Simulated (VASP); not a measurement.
A run of VASP 6.6.1 is set up as follows.

File INCAR:

```
PREC = Accurate ; ENCUT = 500
EDIFF = 1E-6 ; ISMEAR = -1
SIGMA = 0.05 ; LREAL = False
LASPH = True ; NELM = 120
ALGO = Normal ; ISIF = 2
LWAVE = False ; LCHARG = False
GGA = PS ; NBANDS = 29
GGA_COMPAT = False
```

KPOINTS

```
Automatic mesh
0
Gamma
  8 8 8
```

The input POSCAR:

```
Cd3Se
1.0
   -2.0001339400      2.0001339400      6.0870800000
    2.0001339400     -2.0001339400      6.0870800000
    2.0817720600      2.0817720600     -6.0870800000
Cd Se
3 1
Direct
    0.5000000000      0.5000000000      0.0000000000
    0.2500000000      0.7500000000      0.5000000000
    0.7500000000      0.2500000000      0.5000000000
    0.0000000000      0.0000000000      0.0000000000
```

Potentials or basis: VASP PAW PBE potentials, release 64 (Cd, Se).

The run is started by

```bash
$ cat potpaw_PBE.64/Cd/POTCAR potpaw_PBE.64/Se/POTCAR > POTCAR
$ mpirun -np 1 vasp_std > vasp.out
```

**Question.** What does it give for the pressure?

**Answer.** -3.3 GPa.

**Question.** Estimate the band gap on the k mesh.

**Answer.** Zero (bands 21 and 22 overlap by 1.74 eV).

Stress tensor (GPa, compression positive):
```
-4.09 -0.47  0.00
-0.47 -4.09  0.00
 0.00  0.00 -1.79
```

Caveat: the cell stands under tension; the PAW data sets were made with another functional, which shifts forces and pressure a little.

Timing: the PBEsol single point behind this (4 atoms in its input) took 7.2 min of wall time on one MPI rank of Intel Xeon 8481C. The host was shared, so the time is rough.
